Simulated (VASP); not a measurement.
LiNbO3: electric field gradients with PBEsol

Crystal: LiNbO3.

```xyz
10
Lattice="2.5751 1.4867 4.6218 -2.5751 1.4867 4.6218 0.0000 -2.9735 4.6218" Properties=species:S:1:pos:R:3 pbc="T T T"
Li    0.0000    0.0000    3.8499
Li    0.0000    0.0000   10.7825
Nb    0.0000    0.0000   -0.0606
Nb    0.0000    0.0000    6.8721
O    -0.6592   -1.4402    5.4352
O     1.5768    0.1492    5.4352
O    -0.9176    1.2909    5.4352
O    -1.6575   -0.1958    7.7461
O     0.6592    1.5333    7.7461
O     0.9983   -1.3375    7.7461
```

```yaml
Program: VASP 6.6.1
Task: electric field gradients
Functional: PBEsol
Potentials_or_basis: VASP PAW PBE potentials, release 64 (Li_sv, Nb_sv, O)
Cutoff: 520 eV
k_mesh: 7 × 7 × 7
Occupations: fermi-dirac, width 0.02 eV
Spin: no spin polarisation
Dipole_correction: no
Further_INCAR_settings: ALGO = Normal; EDIFF = 1e-08; NBANDS = 45
```

```
Largest force                           : 0.175 eV/Å
Band gap on the k mesh                  : 3.52 eV (least direct gap 3.58 eV)
Largest electric field gradient by atom : Li +0.3; Nb +36.8; O -19.3 V/Å²
```

Forces in eV/Å, atoms in the order of the input:
```
Li   0.000  0.000 -0.002
Li   0.000  0.000 -0.002
Nb   0.000  0.000 -0.069
Nb   0.000  0.000 -0.069
O    0.166 -0.050  0.024
O   -0.040  0.169  0.024
O   -0.126 -0.119  0.024
O    0.126 -0.119  0.024
O   -0.166 -0.050  0.024
O    0.040  0.169  0.024
```

Levels at points of the mesh, in eV from the valence-band top:
```
           k point  band 30  band 31  band 32  band 33  band 34  band 35  band 36  band 37  band 38  band 39
(0.00, 0.00, 0.00)    -0.69    -0.63    -0.53    -0.01    -0.01     3.57     3.57     4.01     5.08     5.08
```

Electric field gradients, principal values (V/Å²):
| atom | least | middle | greatest (by size) |
| --- | --- | --- | --- |
| 1 Li | -0.145 | -0.145 | 0.290 |
| 2 Li | -0.145 | -0.145 | 0.290 |
| 3 Nb | -18.383 | -18.383 | 36.765 |
| 4 Nb | -18.383 | -18.383 | 36.765 |
| 5 O | 1.738 | 17.585 | -19.323 |
| 6 O | 1.738 | 17.585 | -19.323 |
| 7 O | 1.738 | 17.585 | -19.323 |
| 8 O | 1.738 | 17.585 | -19.323 |
| 9 O | 1.738 | 17.585 | -19.323 |
| 10 O | 1.738 | 17.585 | -19.323 |

It took 4.2 min on 1 thread of Intel(R) Xeon(R) Platinum 8559C (Emerald Rapids), on a shared host, peak memory 0.35 GiB.

Caveat: without QUAD_EFG the Cq values of the log hold for a quadrupole moment of 1 mb, not for the nuclei; the PAW data sets were made with another functional, which shifts forces and pressure a little. A k mesh can miss the band edges.
